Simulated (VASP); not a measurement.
# Si16P (a cell with a defect) in VASP: a series of runs, part 2 of 2

VASP 6.6.1.

### Step 3. Single point, PBE+D3(BJ), collinear spin

Contents of INCAR:

```
PREC     = Accurate       # precision mode
ENCUT    = 400            # plane-wave cutoff, eV
EDIFF    = 1E-6           # SCF threshold, eV
ISMEAR   = -1             # smearing method
SIGMA    = 0.05           # smearing width, eV
LREAL    = False          # projectors in reciprocal space
LASPH    = True           # aspherical terms in the spheres
NELM     = 200            # most SCF steps
ALGO     = Normal         # electronic algorithm
ISIF     = 2              # what is computed and relaxed
LWAVE    = False          # write WAVECAR
LCHARG   = False          # write CHGCAR
ISPIN    = 2              # spin polarisation
MAGMOM   = 0 0 0 0 0 0 0 0 0 0 0 0 0 0 0 0 1 # initial moments
LORBIT   = 11             # projections on sites
GGA      = PE             # functional
IVDW     = 12             # dispersion correction
NBANDS   = 52             # bands
GGA_COMPAT= False
```

Contents of KPOINTS:

```
Automatic mesh
0
Gamma
  2 2 2
```

Contents of POSCAR:

```
Si16P
1.0
    0.0000000000      5.4300000000      5.4300000000
    5.4300000000      0.0000000000      5.4300000000
    5.4300000000      5.4300000000      0.0000000000
Si P
16 1
Direct
   -0.0172744015     -0.0039594843     -0.0117679558
    0.1080294659      0.1431675875      0.0999079190
   -0.0034530387      0.0004696133      0.4669152855
    0.1068600368      0.1383149171      0.6184438306
   -0.0539410681      0.5319521179     -0.0314917127
    0.0746408840      0.6161878453      0.1366482505
   -0.0299355433      0.4984254144      0.5015561694
    0.0837753223      0.6491528545      0.5851381215
    0.4990976059     -0.0202025783     -0.0105893186
    0.6053314917      0.0948158379      0.1438766114
    0.4994198895     -0.0081307551      0.5201565378
    0.6197145488      0.1433241252      0.6162891344
    0.4494014733      0.4740239411     -0.0138213628
    0.5817495396      0.6377716390      0.0498342541
    0.4718232044      0.4879373849      0.4345303867
    0.3909023941      0.7116390424      0.6311970534
    0.6887753223      0.4195488029      0.6366390424
```

Potentials or basis: VASP PAW PBE potentials, release 64 (Si, P).

Launch:

```sh
> cat potpaw_PBE.64/Si/POTCAR potpaw_PBE.64/P/POTCAR > POTCAR
> mpirun -np 1 vasp_std > vasp.out
```

OUTCAR:

```text
PREC = Accurate
   ENCUT = 400
   EDIFF = 1E-6
   ISMEAR = -1
   LREAL = False
   LASPH = True
   NELM = 200
   ISIF = 2
   ISPIN = 2
   LORBIT = 11
   GGA = PE
   IVDW = 12
 IVDW          = 12

 ion  position               nearest neighbor table
   1  0.983  0.996  0.988-   4 2.32  10 2.38   6 2.39   2 2.41
   2  0.108  0.143  0.100-   3 2.31   1 2.41   5 2.45   9 2.46
   3  0.997  0.000  0.467-   8 2.21   2 2.31  12 2.38   4 2.51
   4  0.107  0.138  0.618-   7 2.26   1 2.32  11 2.47   3 2.51  17 2.81  16 2.87
   5  0.946  0.532  0.969-  14 2.32   8 2.41   6 2.41   2 2.45
   6  0.075  0.616  0.137-   7 2.29  13 2.37   1 2.39   5 2.41
   7  0.970  0.498  0.502-  17 2.13   8 2.20   4 2.26   6 2.29
   8  0.084  0.649  0.585-   7 2.20   3 2.21   5 2.41  15 2.46  16 2.84
   9  0.499  0.980  0.989-  14 2.22  12 2.36  10 2.36   2 2.46
  10  0.605  0.095  0.144-   9 2.36  11 2.38   1 2.38  13 2.41
  11  0.499  0.992  0.520-  16 2.30  12 2.32  10 2.38   4 2.47
  12  0.620  0.143  0.616-  15 2.26  11 2.32   9 2.36   3 2.38  17 2.52
  13  0.449  0.474  0.986-  14 2.29   6 2.37  10 2.41  17 2.49  16 2.53
  14  0.582  0.638  0.050-   9 2.22  13 2.29   5 2.32  15 2.42
  15  0.472  0.488  0.435-  12 2.26  14 2.42   8 2.46  16 2.49  17 2.52
  16  0.391  0.712  0.631-  17 2.27  11 2.30  15 2.49  13 2.53   8 2.84   4 2.87
  17  0.689  0.420  0.637-   7 2.13  16 2.27  13 2.49  12 2.52  15 2.52   4 2.81
[... 1025 lines left out ...]
  energy-cutoff  :      400.00
  volume of cell :      320.21
      direct lattice vectors                 reciprocal lattice vectors
     0.000000000  5.430000000  5.430000000    -0.092081031  0.092081031  0.092081031
     5.430000000  0.000000000  5.430000000     0.092081031 -0.092081031  0.092081031
     5.430000000  5.430000000  0.000000000     0.092081031  0.092081031 -0.092081031

 POSITION                                       TOTAL-FORCE (eV/Angst)
 -----------------------------------------------------------------------------------
     10.77460     10.70230     10.74470         0.556339      0.476224     -0.138546
      1.31990      1.12910      1.36400        -0.728958     -0.523969      0.240557
      2.53790      7.94660      5.41380         1.852545     -0.261572      1.241212
      4.10920      3.93840      1.33130        -1.666786      0.539961     -0.296364
      8.14750     10.39610      8.02560        -0.791753      0.987103      0.093448
      4.08790      1.14730      3.75120        -0.493151     -1.091420      0.542472
[... 9 lines left out ...]
      7.29160      5.55000      5.98680         0.414502     -0.302757     -0.107748
      5.73510      7.19700      6.01820         0.275271      0.143820     -0.976700
 -----------------------------------------------------------------------------------
    total drift:                                0.000020      0.000086      0.000061

  FREE ENERGIE OF THE ION-ELECTRON SYSTEM (eV)
  ---------------------------------------------------
  free  energy   TOTEN  =       -92.5652952835 eV

  energy  without entropy=      -92.5244909025  energy(sigma->0) =      -92.54489309

 total charge

# of ion       s       p       d       tot
------------------------------------------
    1        0.743   0.929   0.000   1.672
    2        0.741   0.917   0.000   1.657
    3        0.755   0.941   0.000   1.696
    4        0.763   0.902   0.000   1.664
    5        0.746   0.909   0.000   1.656
    6        0.763   0.909   0.000   1.672
[... 9 lines left out ...]
   16        0.824   0.824   0.000   1.648
   17        1.082   1.448   0.000   2.530
--------------------------------------------------
tot         13.271  16.142   0.000  29.413

 magnetization (x)

# of ion       s       p       d       tot
------------------------------------------
    1        0.000  -0.000   0.000   0.000
    2        0.000   0.000   0.000   0.000
    3        0.000  -0.000   0.000   0.000
    4       -0.000   0.000   0.000   0.000
    5        0.000   0.000   0.000   0.000
    6        0.000   0.000   0.000   0.000
[... 9 lines left out ...]
   16        0.000   0.000   0.000   0.000
   17       -0.000  -0.000   0.000  -0.000
--------------------------------------------------
tot          0.000  -0.000   0.000   0.000
```

OSZICAR:

```text
N       E                     dE             d eps       ncg     rms          rms(c)
DAV:   1     0.138733853982E+03    0.13873E+03   -0.22619E+04  1664   0.890E+02
DAV:   2    -0.751778654661E+02   -0.21391E+03   -0.20193E+03  1996   0.152E+02
DAV:   3    -0.880602465269E+02   -0.12882E+02   -0.12609E+02  2132   0.337E+01
DAV:   4    -0.883234842592E+02   -0.26324E+00   -0.26198E+00  2088   0.586E+00
DAV:   5    -0.883299308722E+02   -0.64466E-02   -0.64412E-02  2128   0.854E-01    0.151E+01
DAV:   6    -0.872765918125E+02    0.10533E+01   -0.96477E-01  2008   0.314E+00    0.905E+00
DAV:   7    -0.868604764846E+02    0.41612E+00   -0.13751E+00  2032   0.339E+00    0.201E+00
DAV:   8    -0.868734421438E+02   -0.12966E-01   -0.14401E-01  1976   0.130E+00    0.850E-01
DAV:   9    -0.868731141396E+02    0.32800E-03   -0.15924E-02  2088   0.405E-01    0.442E-01
DAV:  10    -0.868740164505E+02   -0.90231E-03   -0.42823E-03  1904   0.217E-01    0.181E-01
DAV:  11    -0.868744416287E+02   -0.42518E-03   -0.82079E-04  2104   0.954E-02    0.931E-02
DAV:  12    -0.868745873403E+02   -0.14571E-03   -0.12150E-04  1912   0.393E-02    0.479E-02
DAV:  13    -0.868746336312E+02   -0.46291E-04   -0.50588E-05  1984   0.254E-02    0.184E-02
DAV:  14    -0.868746428030E+02   -0.91719E-05   -0.12010E-05  1968   0.122E-02    0.619E-03
DAV:  15    -0.868746435115E+02   -0.70847E-06   -0.96529E-07  1448   0.370E-03
   1 F= -.92565295E+02 E0= -.92544893E+02  d E =-.408044E-01  mag=     0.0000
```

Run time: 7.2 min. Hardware: 1 thread of Intel Xeon 8259CL, shared host; peak memory 0.49 GiB.

Results:

* Free energy: -92.5653 eV
* Pressure: 1.9 GPa
* Largest force: 2.318 eV/Å
* Net moment: 0.00 μB per cell
* Valence electrons inside the program's atomic spheres: Si 1.67, 1.66, 1.70, 1.78, 1.71, 1.69, 1.68, 1.64, 1.72, 1.65 (each value once); P 2.53
* Dispersion energy per atom: -0.335 eV

Forces on the atoms (eV/Å):
```
Si   0.556  0.476 -0.139
Si  -0.729 -0.524  0.241
Si   1.853 -0.262  1.241
Si  -1.667  0.540 -0.296
Si  -0.792  0.987  0.093
Si  -0.493 -1.091  0.542
Si  -0.640 -0.565  0.422
Si   0.268  2.232 -0.037
Si   1.834 -1.350  0.434
Si  -0.095 -0.018  0.309
Si  -0.223 -1.159 -0.431
Si  -0.696  1.136 -0.274
Si  -0.417 -0.153 -0.532
Si  -0.241  1.380 -0.510
Si   0.792 -1.471  0.022
Si   0.415 -0.303 -0.108
P    0.275  0.144 -0.977
```

Stress tensor (GPa, compression positive):
```
 1.44 -1.04  2.45
-1.04  0.13 -0.06
 2.45 -0.06  4.01
```

Caveat: the k points lie up to 0.50 Å⁻¹ apart; the atoms stand as in a frame of molecular dynamics.
